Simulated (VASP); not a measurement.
Wanted: the native input for a VASP 6.6.1 run.

```
Task                   : single point
Functional             : LDA
Potentials or basis    : VASP PAW LDA potentials, release 64 (Se, W_sv, Te)
Cutoff                 : 400 eV
k mesh                 : 12 × 12 × 1
Occupations            : gaussian, width 0.04 eV
Spin                   : no spin polarisation
Dipole correction      : yes
Further INCAR settings : ALGO = Normal; EDIFF = 1e-06; NBANDS = 20; NELMDL = -8
```

The structure of TeWSe lies in POSCAR:

```
TeWSe
1.0
    3.3029713249      0.0000000000      0.0000000000
   -1.6514856624      2.8604570753      0.0000000000
    0.0000000000      0.0000000000     24.8400000000
Se W Te
1 1 1
Direct
    0.0000000000      0.0000000000      0.5602298592
    0.3333333333      0.6666666667      0.6259502484
    0.0000000000      0.0000000000      0.7018071615
```

These files were run (other wordings do the same):

INCAR

```
SYSTEM = TeWSe
ALGO = Normal
DIPOL = 0.5 0.5 0.629
EDIFF = 1E-6
ENCUT = 400
GGA_COMPAT = .FALSE.
IDIPOL = 3
ISIF = 2
ISMEAR = 0
LASPH = .TRUE.
LCHARG = .FALSE.
LDIPOL = .TRUE.
LREAL = .FALSE.
LWAVE = .FALSE.
NBANDS = 20
NELM = 120
NELMDL = -8
PREC = Accurate
SIGMA = 0.04
```

KPOINTS

```
k-points
0
G
  12 12 1
  0 0 0
```

Potentials or basis: VASP PAW LDA potentials, release 64 (Se, W_sv, Te).

Launch:

```console
$ cat potpaw_LDA.64/Se/POTCAR potpaw_LDA.64/W_sv/POTCAR potpaw_LDA.64/Te/POTCAR > POTCAR
$ mpirun -np 1 vasp_std > vasp.out
```

It gave:

| Item | Value |
| --- | --- |
| Largest force | 0.084 eV/Å |
| Band gap on the k mesh | 1.48 eV (least direct gap 1.78 eV) |

Caveat: spin-orbit coupling is left out, which moves the levels of the heavy elements.

It took 3.1 min on 1 thread of Intel Xeon 8481C (shared host), peak memory 0.27 GiB.
